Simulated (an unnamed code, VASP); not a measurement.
# Two plane-wave programs on TiAl3

```
Ti Al
1.0
    -3.91052    0.00000    0.00000
     0.00000    3.91052    3.91052
     0.00000    3.91052   -3.91052
Ti Al
2 6
Direct
  0.00000 0.48995 0.48995
  0.00000 0.01005 0.01005
  0.50000 0.75000 0.75000
  0.50000 0.25000 0.25000
  0.50000 0.75000 0.25000
  0.50000 0.25000 0.75000
  0.00000 0.50677 0.99323
  0.00000 0.99323 0.50677
```

Change from the starting cell: mode 4 frozen in at -0.079 Å and mode 18 at +0.000 Å (largest displacements).

Alike in both runs: task single point; functional LDA; k mesh 10 × 8 × 8; occupations gaussian, width 0.15 eV; no spin polarisation.

```csv
,VASP,unnamed code
version,VASP 6.6.1,unnamed code
potentials or method,"VASP PAW LDA potentials, release 64 (Ti_sv, Al)","scalar-relativistic, plane waves, PAW"
plane-wave cutoff (eV),550,520
valence electrons in the cell,42,42
```

```csv
,VASP,unnamed code,unnamed code less VASP
gap on the k mesh at the Fermi level (eV),none,none,-
pressure (GPa),0.4,0.2,-0.19
"traceless stress, the component that is largest in VASP (GPa)",0.38,0.38,+0.002
rms of the force components (eV/Å),0.133,0.132,-0.0009
```

The unnamed code warns that its potentials were made for another functional, while VASP's fit it. LDA's correlation is that of Perdew and Zunger in VASP and of Perdew and Wang (1992) in the unnamed code. Atom by atom the forces differ by 0.001 eV/Å (rms over components). A gap of «none» marks a metal or a gap that the smearing closes.

How long it took:

- unnamed code: 18 s of wall time on 4 threads of an Arm Neoverse N1, started by `dft run input.yaml --threads 4 --pin off --max-ram 8192MiB --backend cpu --events-out ev --progress --plain --runs-dir out`.

Each run was timed once on a shared host, so it is rough. A time includes anything else that the run computed. The unnamed code was a development build. These times show the scale of the cost.
